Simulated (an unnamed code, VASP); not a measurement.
**ZnCu in VASP and in the unnamed code**

The input INCAR:

```
SYSTEM = ZnCu
ALGO = Normal
EDIFF = 1E-8
ENCUT = 520
GGA = PE
ISIF = 2
ISMEAR = -1
LASPH = .True.
LCHARG = .False.
LEFG = .True.
LREAL = .False.
LWAVE = .False.
NBANDS = 18
NELM = 60
PREC = Accurate
SIGMA = 0.08
```

KPOINTS

```
k-points
0
Gamma
  14 14 14
  0 0 0
```

The input POSCAR:

```
ZnCu
1.0
    2.9450000000      0.0000000000      0.0000000000
    0.0000000000      2.9450000000      0.0000000000
    0.0000000000      0.0000000000      2.9450000000
Zn Cu
1 1
Direct
    0.5000000000      0.5000000000      0.5000000000
    0.0000000000      0.0000000000      0.0000000000
```

Input for the unnamed code:

```yaml
crystal:
  lattice:
    - [2.945, 0.0, 0.0]
    - [0.0, 2.945, 0.0]
    - [0.0, 0.0, 2.945]
  atoms:
    - { symbol: Zn, position: [0.5, 0.5, 0.5] }
    - { symbol: Cu, position: [0.0, 0.0, 0.0] }
kpoints:
  mp_grid: { grid: [14, 14, 14] }
  band_path:
    path:
      - [0.0, 0.0, 0.0]
      - [0.0, 0.5, 0.0]
      - [0.5, 0.5, 0.0]
      - [0.0, 0.0, 0.0]
      - [0.5, 0.5, 0.5]
      - [0.0, 0.5, 0.0]
      - [0.5, 0.5, 0.5]
      - [0.5, 0.5, 0.0]
    npoints: 8
scf:
  occupations: { method: fermi_dirac, width: 0.08 }
hamiltonian:
  xc: pbe
  pseudopotentials: { kind: paw }
output:
  forces: true
  stress: true
  eigenvalues: true
  efg: { contact_densities: true }
  populations: true
  bader: true
  dos: { projected: true, de: 0.2, e_range: [-14, 8] }
```

Alike in both runs: task electric field gradients; functional PBE; k mesh 14 × 14 × 14; occupations fermi-dirac, width 0.08 eV; no spin polarisation.

|  | VASP | unnamed code |
| --- | --- | --- |
| version | VASP 6.6.1 | unnamed code |
| potentials or method | VASP PAW PBE potentials, release 64 (Zn, Cu) | PAW with the unnamed code's default frozen-core files, scalar-relativistic |
| plane-wave cutoff (eV) | 520 | 420 |
| valence electrons in the cell | 23 | 31 |

|  | VASP | unnamed code | unnamed code less VASP |
| --- | --- | --- | --- |
| pressure (GPa) | 2.8 | 2.3 | -0.56 |

VASP's potentials hold 23 valence electrons a cell and the unnamed code's 31, so a difference there can come from the potentials and not from the codes.
